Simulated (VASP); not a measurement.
# KCl (Fm-3m) in VASP: notebook, part 2 of 2

VASP 6.6.1. The steps go on from the part before.

### 3 Relaxation of cell and atoms, LDA

This run uses another cell than the first one, of 28.05 Å³/atom.

Contents of INCAR:

```
SYSTEM = KCl
PREC = Accurate
ENCUT = 500
EDIFF = 1E-7
ISMEAR = 0
SIGMA = 0.02
LREAL = .FALSE.
LASPH = .TRUE.
NELM = 120
ALGO = Normal
ISIF = 3
LWAVE = .FALSE.
LCHARG = .FALSE.
GGA = CA
IBRION = 2
NSW = 100
EDIFFG = -0.002
GGA_COMPAT = .FALSE.
NELMIN = 4
```

Contents of KPOINTS:

```
regular mesh
0
G
  6 6 6
  0 0 0
```

Contents of POSCAR:

```
KCl
1.0
    0.0000000000      3.0382223081      3.0382223081
    3.0382223081      0.0000000000      3.0382223081
    3.0382223081      3.0382223081      0.0000000000
K Cl
1 1
Direct
    0.0000000000      0.0000000000      0.0000000000
    0.5000000000      0.5000000000      0.5000000000
```

Potentials or basis: VASP PAW LDA potentials, release 64 (K_sv, Cl).

The run is started by

```
$ cat potpaw_LDA.64/K_sv/POTCAR potpaw_LDA.64/Cl/POTCAR > POTCAR
$ mpirun -np 1 vasp_std > vasp.out
```

OUTCAR:

```text
SYSTEM = KCl
   PREC = Accurate
   ENCUT = 500
   EDIFF = 1E-7
   ISMEAR = 0
   LREAL = .FALSE.
   LASPH = .TRUE.
   NELM = 120
   ISIF = 3
   GGA = CA
   IBRION = 2
   NSW = 100
   EDIFFG = -0.002
   NELMIN = 4

 ion  position               nearest neighbor table
   1  0.000  0.000  0.000-   2 3.04   2 3.04   2 3.04   2 3.04   2 3.04   2 3.04
   2  0.500  0.500  0.500-   1 3.04   1 3.04   1 3.04   1 3.04   1 3.04   1 3.04

  LATTYP: Found a face centered cubic cell.
 ALAT       =     6.0764446162

  Lattice vectors:

 A1 = (   0.0000000000,   3.0382223081,   3.0382223081)
 A2 = (   3.0382223081,   0.0000000000,   3.0382223081)
 A3 = (   3.0382223081,   3.0382223081,   0.0000000000)

Analysis of symmetry for initial positions (statically):
=====================================================================
 Subroutine PRICEL returns:
 Original cell was already a primitive cell.

 Routine SETGRP: Setting up the symmetry group for a
 face centered cubic supercell.

 Subroutine GETGRP returns: Found 48 space group operations
 (whereof 48 operations were pure point group operations)
 out of a pool of 48 trial point group operations.

The static configuration has the point symmetry O_h .

Analysis of symmetry for dynamics (positions and initial velocities):
=====================================================================
 Subroutine PRICEL returns:
 Original cell was already a primitive cell.

 Routine SETGRP: Setting up the symmetry group for a
 face centered cubic supercell.

 Subroutine GETGRP returns: Found 48 space group operations
 (whereof 48 operations were pure point group operations)
 out of a pool of 48 trial point group operations.

The dynamic configuration has the point symmetry O_h .

 Subroutine INISYM returns: Found 48 space group operations
 (whereof 48 operations are pure point group operations),
 and found     1 'primitive' translations

----------------------------------------------------------------------------------------

                                     Primitive cell

  volume of cell :      56.0904

  direct lattice vectors                    reciprocal lattice vectors
     0.000000000  3.038222308  3.038222308    -0.164569919  0.164569919  0.164569919
     3.038222308  0.000000000  3.038222308     0.164569919 -0.164569919  0.164569919
     3.038222308  3.038222308  0.000000000     0.164569919  0.164569919 -0.164569919

  length of vectors
     4.296695194  4.296695194  4.296695194     0.285043462  0.285043462  0.285043462

  position of ions in fractional coordinates (direct lattice)
     0.000000000  0.000000000  0.000000000
     0.500000000  0.500000000  0.500000000

  ion indices of the primitive-cell ions
   primitive index   ion index
                 1           1
                 2           2

----------------------------------------------------------------------------------------

 KPOINTS: regular mesh

Automatic generation of k-mesh.
 Grid dimensions read from file:
 generate k-points for:    6    6    6

 Generating k-lattice:

  Cartesian coordinates                     Fractional coordinates (reciprocal lattice)
    -0.027428320  0.027428320  0.027428320     0.166666667  0.000000000  0.000000000
     0.027428320 -0.027428320  0.027428320     0.000000000  0.166666667  0.000000000
     0.027428320  0.027428320 -0.027428320     0.000000000  0.000000000  0.166666667

  Length of vectors
     0.047507244  0.047507244  0.047507244

  Shift w.r.t. Gamma in fractional coordinates (k-lattice)
     0.000000000  0.000000000  0.000000000

 Subroutine IBZKPT returns following result:
 ===========================================

 Found     16 irreducible k-points:

 Following reciprocal coordinates:
            Coordinates               Weight
  0.000000  0.000000  0.000000      1.000000
  0.166667  0.000000  0.000000      8.000000
  0.333333  0.000000  0.000000      8.000000
  0.500000  0.000000  0.000000      4.000000
  0.166667  0.166667  0.000000      6.000000
  0.333333  0.166667  0.000000     24.000000
[... 8 lines left out ...]
 -0.333333  0.333333  0.166667     24.000000
 -0.333333  0.500000  0.166667     12.000000
   k-points           NKPTS =     16   k-points in BZ     NKDIM =     16   number of bands    NBANDS=     12
   number of dos      NEDOS =    301   number of ions     NIONS =      2
   total plane-waves  NPLWV =  32768
   dimension x,y,z NGX =    32 NGY =   32 NGZ =   32
   dimension x,y,z NGXF=    64 NGYF=   64 NGZF=   64
   ions per type =               1   1
   NGX,Y,Z   is equivalent  to a cutoff of  12.38, 12.38, 12.38 a.u.
   NGXF,Y,Z  is equivalent  to a cutoff of  24.76, 24.76, 24.76 a.u.
 SYSTEM =  KCl
   PREC   = accura    normal or accurate (medium, high low for compatibility)
   ISTART =      0    job   : 0-new  1-cont  2-samecut
   ICHARG =      2    charge: 1-file 2-atom 10-const
   ISPIN  =      1    spin polarized calculation?
   LNONCOLLINEAR =      F non collinear calculations
   LSORBIT =      F    spin-orbit coupling
   LASPH  =      T    aspherical Exc in radial PAW
   ENCUT  =  500.0 eV  36.75 Ry    6.06 a.u.   7.83  7.83  7.83*2*pi/ulx,y,z
   NELM   =    120;   NELMIN=  4; NELMDL= -5     # of ELM steps
   EDIFF  = 0.1E-06   stopping-criterion for ELM
   LREAL  =      F    real-space projection
   EDIFFG = -.2E-02   stopping-criterion for IOM
   NSW    =    100    number of steps for IOM
   IBRION =      2    ionic relax: 0-MD 1-quasi-New 2-CG
   NFREE  =      1    steps in history (QN), initial steepest desc. (CG)
   ISIF   =      3    stress and relaxation
   ISYM   =      2    0-nonsym 1-usesym 2-fastsym
   POTIM  = 0.5000    time-step for ionic-motion
   TEBEG  =    0.0;   TEEND  =   0.0 temperature during run
   PSTRESS=    0.0 pullay stress
   NELECT =      16.0000    total number of electrons
   NUPDOWN=      -1.0000    fix difference up-down
   EMIN   =  10.00;   EMAX   =-10.00  energy-range for DOS
   EFERMI =   0.00;   METHOD = LEGACY
   ISMEAR =     0;   SIGMA  =   0.02  broadening in eV -4-tet -1-fermi 0-gaus
   EFERMI_NEDOS =   21; number of points for ismear=-14 and -15
   IALGO  =     38    algorithm
   IMIX   =      4    mixing-type and parameters
     AMIX     =   0.40;   BMIX     =  1.00
     AMIX_MAG =   1.60;   BMIX_MAG =  1.00
  volume/ion in A,a.u.               =      28.05       189.26
  Fermi-wavevector in a.u.,A,eV,Ry     =   1.077669  2.036499 15.801396  1.161370
  Thomas-Fermi vector in A             =   2.213587
   LORBIT       =      0    0 simple, 1 ext, 2 COOP (PROOUT), +10 PAW based schemes
   GGA     = CA    functional components
   LHFCALC =     F    Hartree Fock is set to
   AEXX    =    0.0000 exact exchange contribution
   IVDW    =     0    specifies the selected vdW correction
   LEPSILON=     F    determine dielectric tensor
   LRPA    =     F    only Hartree local field effects (RPA)
 conjugate gradient relaxation of ions
 non-spin polarized calculation
 Gauss-broadening in eV      SIGMA  =   0.02
  energy-cutoff  :      500.00
  volume of cell :       56.09
 maximum number of plane-waves:      1435
   NGX = 15   NGY = 15   NGZ = 15

--------------------------------------- Ionic step        1  -------------------------------------------

 number of electron      16.0000000 magnetization

 Free energy of the ion-electron system (eV)
  ---------------------------------------------------
  ext. energy  EPLUGINS =         0.00000000
  ---------------------------------------------------
  free energy    TOTEN  =        -7.40756728 eV

  energy without entropy =       -7.40756728  energy(sigma->0) =       -7.40756728

------------------------ aborting loop because EDIFF is reached ----------------------------------------

  FORCE on cell =-STRESS in cart. coord.  units (eV):
  Direction    XX          YY          ZZ          XY          YZ          ZX
  --------------------------------------------------------------------------------------
  -------------------------------------------------------------------------------------
  Total        0.0268490      0.0268490      0.0268490      0.0000000      0.0000000      0.0000000
  in kB        0.7669196      0.7669196      0.7669196      0.0000000      0.0000000      0.0000000
  external PRESSURE =       0.7669196 kB  Pullay stress =       0.0000000 kB
[... 57 lines left out ...]
  energy  without entropy=       -7.4076044724  energy(sigma->0) =       -7.40760447

--------------------------------------- Ionic step        3  -------------------------------------------

 number of electron      16.0000000 magnetization

 Free energy of the ion-electron system (eV)
  ---------------------------------------------------
  ext. energy  EPLUGINS =         0.00000000
  ---------------------------------------------------
  free energy    TOTEN  =        -7.40761025 eV

  energy without entropy =       -7.40761025  energy(sigma->0) =       -7.40761025

 E-fermi :  -1.5152     XC(G=0):  -8.5407

 val. band max:       -1.6354253317   @ k =   0.0000   0.0000   0.0000
 cond. band min:       3.4696391463   @ k =   0.0000   0.0000   0.0000
 fundamental gap:      5.1050644780
 Fermi energy:        -1.5152372521

 k-point     1 :       0.0000    0.0000    0.0000
  band No.  band energies     occupation
      1     -28.2446      2.00000
      2     -13.7914      2.00000
      3     -11.9445      2.00000
      4     -11.9445      2.00000
      5     -11.9445      2.00000
      6      -1.6354      2.00000
      7      -1.6354      2.00000
      8      -1.6354      2.00000
      9       3.4696      0.00000
     10       6.4745      0.00000
     11       6.4745      0.00000
     12       6.4745      0.00000
[... 252 lines left out ...]
  FREE ENERGIE OF THE ION-ELECTRON SYSTEM (eV)
  ---------------------------------------------------
  free  energy   TOTEN  =        -7.4076102492 eV

  energy  without entropy=       -7.4076102492  energy(sigma->0) =       -7.40761025

 reached required accuracy - stopping structural energy minimisation
```

CONTCAR:

```text
KCl
   1.00000000000000
     0.0000000000000000    3.0409933927512398    3.0409933927512398
     3.0409933927512398    0.0000000000000000    3.0409933927512398
     3.0409933927512398    3.0409933927512398   -0.0000000000000000
  K               Cl
     1     1
Direct
     0.0000000000000000    0.0000000000000000    0.0000000000000000
     0.5000000000000000    0.5000000000000000    0.5000000000000000

  0.00000000E+00  0.00000000E+00  0.00000000E+00
  0.00000000E+00  0.00000000E+00  0.00000000E+00
```

Run time: 17 s. Hardware: 1 thread of Intel Xeon 8481C, shared host; peak memory 0.16 GiB.

Results:

| Quantity | Value |
| --- | --- |
| Free energy | -7.4076 eV |
| Relaxed volume | 28.12 Å³/atom |
| Relaxed cell | a = 4.301 Å, b = 4.301 Å, c = 4.301 Å, α = 60.00°, β = 60.00°, γ = 60.00° |
| Space group after relaxing (to 0.1 Å) | Fm-3m (No. 225) |
| Energy gained by relaxing | 0.0 meV/atom |
| Ionic steps | 3 |
| Pressure after relaxing | 0.0 GPa |
| Band gap on the k mesh | 5.11 eV |

Final structure:
```
K Cl
1.0
     0.00000    3.04099    3.04099
     3.04099    0.00000    3.04099
     3.04099    3.04099    0.00000
K Cl
1 1
Direct
  0.00000 0.00000 0.00000
  0.50000 0.50000 0.50000
```

Levels at points of the mesh, in eV from the valence-band top:
```
           k point  band 5  band 6  band 7  band 8  band 9  band 10  band 11  band 12
(0.00, 0.00, 0.00)  -10.31    0.00    0.00    0.00    5.10     8.11     8.11     8.11
(0.50, 0.00, 0.00)   -9.99   -1.33   -0.44   -0.44    7.48     8.65    10.60    10.60
(0.50, 0.50, 0.00)  -10.40   -0.76   -0.25   -0.25    6.05     8.45    10.23    10.26
```
